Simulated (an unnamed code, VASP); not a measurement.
**Hf: VASP beside the unnamed code**

```
Hf
1.0
     3.20476    0.00000    0.00000
    -1.60238    2.77541    0.00000
     0.00000    0.00000   22.60137
Hf
4
Direct
  0.33333 0.66667 0.33184
  0.66667 0.33333 0.44395
  0.33333 0.66667 0.55605
  0.66667 0.33333 0.66816
```

Alike in both runs: task single point; functional PBEsol; k mesh 12 × 12 × 1; occupations gaussian, width 0.1 eV; no spin polarisation.

```csv
,VASP,unnamed code
version,VASP 6.6.1,unnamed code
potentials or method,"VASP PAW PBE potentials, release 64 (Hf_pv)","scalar-relativistic, plane waves, PAW"
plane-wave cutoff (eV),520,420
valence electrons in the cell,40,104
```

```tsv
	VASP	unnamed code	unnamed code less VASP
gap on the k mesh at the Fermi level (eV)	none	none	-
rms of the force components (eV/Å)	0.508	0.497	-0.0117
work function, face that differs most (eV)	4.47	4.47	+0.001
```

VASP's potentials were made for PBE, not for PBEsol. Atom by atom the forces differ by 0.013 eV/Å (rms over components). A gap of «none» marks a metal or a gap that the smearing closes. VASP's potentials hold 40 valence electrons a cell and the unnamed code's 104, so a difference there can come from the potentials and not from the codes. The unnamed code's warnings: xc potential rough in thin density.

Neither program's run includes spin-orbit coupling.

Run times:

- unnamed code: 17 s of wall time on 2 threads of an Arm Neoverse V1, started by `dft run input.yaml --threads 2 --pin off --max-ram 5632MiB --backend cpu --events-out ev --progress --plain --runs-dir out`.

Each time is that of a single run on a shared host, so it is rough. A run may also have computed things that aren't shown. The unnamed code was a development build. These times show the scale of the cost.
